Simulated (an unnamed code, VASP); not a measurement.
# One calculation of CaB6, two programs

```
Ca B
1.0
     4.14758    0.00000    0.00000
     0.00000    4.14758    0.00000
     0.00000    0.00000    4.14758
Ca B
1 6
Direct
  0.00000 0.00000 0.00000
  0.20182 0.50000 0.50000
  0.50000 0.50000 0.79818
  0.50000 0.50000 0.20182
  0.50000 0.20182 0.50000
  0.50000 0.79818 0.50000
  0.79818 0.50000 0.50000
```

Alike in both runs: functional PBE; k mesh 8 × 8 × 8; occupations gaussian, width 0.01 eV; no spin polarisation.

The unnamed code relaxed the structure, and its values are those at the end. VASP's run is a single point on that final structure, the one shown.

|  | VASP | unnamed code |
| --- | --- | --- |
| version | VASP 6.6.1 | unnamed code |
| potentials or method | VASP PAW PBE potentials, release 64 (Ca_sv, B) | scalar-relativistic, plane waves, PAW |
| plane-wave cutoff (eV) | 520 | 420 |
| valence electrons in the cell | 28 | 28 |

VASP gave:

```
gap on the k mesh at the Fermi level (eV) : 0.07
least direct gap on the mesh (eV)         : 0.14
pressure (GPa)                            : 0.1
rms of the force components (eV/Å)        : 0.013
```

Which values does the unnamed code return?

gap on the k mesh at the Fermi level (eV): 0.07; least direct gap on the mesh (eV): 0.14; pressure (GPa): 0.0; rms of the force components (eV/Å): 0.005.

With one functional, cell and mesh, what is left measures potentials, basis and numerics.

Time and hardware:

- unnamed code: 12 s of wall time on 1 thread of an Arm Neoverse V1, started by `dft run input.yaml --threads 1 --pin off --max-ram 2560MiB --backend cpu --events-out ev --progress --plain --runs-dir out`.

Each time is that of a single run on a host shared with other jobs, which can slow it. The unnamed code's time covers its whole relaxation, of 4 steps. The unnamed code was a development build.
